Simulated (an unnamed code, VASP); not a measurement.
## NbRu in VASP and in the unnamed code

```xyz
2
Lattice="3.1840 0.0000 0.0000 0.0000 3.1840 0.0000 0.0000 0.0000 3.1840" Properties=species:S:1:pos:R:3 pbc="T T T"
Nb    0.0000    0.0000    0.0000
Ru    1.5920    1.5920    1.5920
```

Alike in both runs: task relaxation of cell and atoms; functional LDA; k mesh 6 × 6 × 6; occupations gaussian, width 0.1 eV; no spin polarisation.

```csv
,VASP,unnamed code
version,VASP 6.6.1,unnamed code
potentials or method,"VASP PAW LDA potentials, release 64 (Nb_sv, Ru_pv)","scalar-relativistic, plane waves, PAW"
plane-wave cutoff (eV),600,420
valence electrons in the cell,27,29
```

```csv
,VASP,unnamed code,unnamed code less VASP
"gap on the k mesh at the Fermi level, each at its own relaxed structure (eV)",none,none,-
relaxed volume (Å³/atom),15.25,15.21,-0.036
relaxed length of the cell vector where the two differ most in proportion (Å),3.124,3.122,-0.0025
```

LDA's correlation is that of Perdew and Zunger in VASP and of Perdew and Wang (1992) in the unnamed code. A gap of «none» marks a metal or a gap that the smearing closes. VASP's potentials hold 27 valence electrons a cell and the unnamed code's 29, so a difference there can come from the potentials and not from the codes.

How long it took:

- unnamed code: 8.5 s of wall time on 1 thread of an Arm Neoverse N1, started by `dft run input.yaml --threads 1 --pin off --max-ram 2560MiB --backend cpu --events-out ev --progress --plain --runs-dir out`.

Each run was timed once on a host shared with other jobs, which can slow it. The unnamed code's time covers its whole relaxation, of 5 steps. The unnamed code was a development build. These times show the scale of the cost.
